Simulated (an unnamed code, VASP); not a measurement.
## BaTa3: VASP beside the unnamed code

Contents of INCAR:

```
SYSTEM = BaTa3
PREC = Accurate ; ENCUT = 500
EDIFF = 1E-7 ; ISMEAR = 0
SIGMA = 0.1 ; LREAL = .FALSE.
LASPH = .TRUE. ; NELM = 120
ALGO = Normal ; ISIF = 3
LWAVE = .FALSE. ; LCHARG = .FALSE.
GGA = PE ; IBRION = 2
NSW = 100 ; EDIFFG = -0.01
GGA_COMPAT = .FALSE. ; NELMIN = 4
```

KPOINTS

```
regular mesh
0
G
  10 10 10
  0 0 0
```

The input POSCAR:

```
BaTa3
1.0
    4.4090103601      0.0000000000      0.0000000000
    0.0000000000      4.4090103601      0.0000000000
    0.0000000000      0.0000000000      4.4090103601
Ba Ta
1 3
Direct
    0.0000000000      0.0000000000      0.0000000000
    0.0000000000      0.5000000000      0.5000000000
    0.5000000000      0.0000000000      0.5000000000
    0.5000000000      0.5000000000      0.0000000000
```

Input for the unnamed code:

```yaml
crystal:
  lattice:
    - [4.4090103601, 0.0, 0.0]
    - [0.0, 4.4090103601, 0.0]
    - [0.0, 0.0, 4.4090103601]
  atoms:
    - { symbol: Ba, position: [0.0, 0.0, 0.0] }
    - { symbol: Ta, position: [0.0, 0.5, 0.5] }
    - { symbol: Ta, position: [0.5, 0.0, 0.5] }
    - { symbol: Ta, position: [0.5, 0.5, 0.0] }
basis:
  ecutwfc: 420
kpoints:
  mp_grid: { grid: [10, 10, 10] }
hamiltonian:
  xc: pbe
scf:
  occupations: { method: gaussian, width: 0.1 }
output:
  forces: true
  stress: true
  eigenvalues: true
relax:
  adjacent_minimum: "off"
  f_tol: 0.01
  max_steps: 80
  cell: { stress_tol: 0.05 }
```

Alike in both runs: task relaxation of cell and atoms; functional PBE; k mesh 10 × 10 × 10; occupations gaussian, width 0.1 eV; no spin polarisation.

```csv
,VASP,unnamed code
version,VASP 6.6.1,unnamed code
potentials or method,"VASP PAW PBE potentials, release 64 (Ba_sv, Ta_sv_GW)","scalar-relativistic, plane waves, PAW"
plane-wave cutoff (eV),500,420
valence electrons in the cell,49,49
```

The unnamed code gave:

| Item | Value |
| --- | --- |
| gap on the k mesh at the Fermi level, each at its own relaxed structure (eV) | none |
| relaxed volume (Å³/atom) | 21.98 |
| relaxed length of the cell vector where the two differ most in proportion (Å) | 4.446 |

What did VASP give for the same quantities?

gap on the k mesh at the Fermi level, each at its own relaxed structure (eV): none; relaxed volume (Å³/atom): 22.18; relaxed length of the cell vector where the two differ most in proportion (Å): 4.460.

A gap of «none» marks a metal or a gap that the smearing closes.

Neither program's run includes spin-orbit coupling.

Time and hardware:

- unnamed code: 44 s of wall time on 1 thread of an Intel Xeon Platinum 8375C (Ice Lake), started by `dft run input.yaml --threads 1 --pin off --max-ram 2560MiB --backend cpu --events-out ev --progress --plain --runs-dir out`.

Each time is that of a single run on a host shared with other jobs, which can slow it. The unnamed code's time covers its whole relaxation, of 5 steps. The unnamed code was a development build. These times show the scale of the cost.
